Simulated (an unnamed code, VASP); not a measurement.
**One calculation of Nb3Pb, two programs**

File POSCAR:

```
Nb3Pb
1.0
    5.3526299800      0.0000000000      0.0000000000
    0.0000000000      5.3526299800      0.0000000000
    0.0000000000      0.0000000000      5.3526299800
Nb Pb
6 2
Direct
    0.2500000000      0.0000000000      0.5000000000
    0.5000000000      0.7500000000      0.0000000000
    0.7500000000      0.0000000000      0.5000000000
    0.5000000000      0.2500000000      0.0000000000
    0.0000000000      0.5000000000      0.7500000000
    0.0000000000      0.5000000000      0.2500000000
    0.0000000000      0.0000000000      0.0000000000
    0.5000000000      0.5000000000      0.5000000000
```

INCAR.step1

```
SYSTEM = Nb3Pb
ALGO = Normal
EDIFF = 1E-4
ENCUT = 520
GGA = PE
ISMEAR = -1
LASPH = .True.
LCHARG = .False.
LREAL = .False.
LWAVE = .True.
NBANDS = 63
NELM = 80
PREC = Accurate
SIGMA = 0.1
```

INCAR.step2

```
SYSTEM = Nb3Pb
ALGO = Normal
EDIFF = 1E-6
ENCUT = 520
ISIF = 2
ISMEAR = -1
ISTART = 1
LASPH = .True.
LCHARG = .True.
LELF = .True.
LMIXTAU = .True.
LREAL = .False.
LVHAR = .True.
LWAVE = .False.
METAGGA = R2SCAN
NBANDS = 63
NELM = 80
PREC = Accurate
SIGMA = 0.1
```

The input KPOINTS:

```
k-points
0
Gamma
  6 6 6
  0 0 0
```

Input for the unnamed code:

```yaml
crystal:
  lattice:
    - [5.35262998, 0.0, 0.0]
    - [0.0, 5.35262998, 0.0]
    - [0.0, 0.0, 5.35262998]
  atoms:
    - { symbol: Nb, position: [0.25, 0.0, 0.5] }
    - { symbol: Nb, position: [0.5, 0.75, 0.0] }
    - { symbol: Nb, position: [0.75, 0.0, 0.5] }
    - { symbol: Nb, position: [0.5, 0.25, 0.0] }
    - { symbol: Nb, position: [0.0, 0.5, 0.75] }
    - { symbol: Nb, position: [0.0, 0.5, 0.25] }
    - { symbol: Pb, position: [0.0, 0.0, 0.0] }
    - { symbol: Pb, position: [0.5, 0.5, 0.5] }
  symmetry: { tolerance: 0.0003 }
hamiltonian:
  xc: r2scan
  pseudopotentials: { kind: paw, paw: { folder: soft_1 } }
basis:
  ecutwfc: 500
magnetization:
  spin_polarized: false
scf:
  occupations: { method: fermi_dirac, width: 0.1 }
kpoints:
  mp_grid: { grid: [6, 6, 6], shift: [0, 0, 0] }
  band_path:
    path:
      - [0.0, 0.0, 0.0]
      - [0.0, 0.5, 0.0]
      - [0.5, 0.5, 0.0]
      - [0.0, 0.0, 0.0]
      - [0.5, 0.5, 0.5]
      - [0.0, 0.5, 0.0]
      - [0.5, 0.5, 0.5]
      - [0.5, 0.5, 0.0]
    npoints: 15
output:
  forces: true
  stress: true
  eigenvalues: true
  bader: true
  populations: true
  elf: true
  write_potential: true
  write_density: true
  volumetric_format: npy
  dos:
    e_range: [-12, 8]
    de: 0.05
    projected: { site_lists: { Nb: [Nb], Pb: [Pb] } }
```

Alike in both runs: task single point; functional r2SCAN; k mesh 6 × 6 × 6; occupations fermi-dirac, width 0.1 eV; no spin polarisation.

|  | VASP | unnamed code |
| --- | --- | --- |
| version | VASP 6.6.1 | unnamed code |
| potentials or method | VASP PAW PBE potentials, release 64 (Nb_sv, Pb_d) | PAW plane waves |
| plane-wave cutoff (eV) | 520 | 500 |
| valence electrons in the cell | 106 | 106 |

```csv
,VASP,unnamed code,unnamed code less VASP
pressure (GPa),-0.1,0.0,+0.10
```

VASP's potentials were made for PBE, not for r2SCAN.

Spin-orbit coupling is off throughout.

Run times:

- unnamed code: 33 s of wall time on 2 threads of an AMD EPYC 9R45 (Zen 5), started by `dft run input.yaml --threads 2 --pin off --max-ram 5632MiB --backend cpu --events-out ev --progress --plain --runs-dir out`.

Each run was timed once on a host shared with other jobs, which can slow it. A run may also have computed things that aren't shown. The unnamed code was a development build.
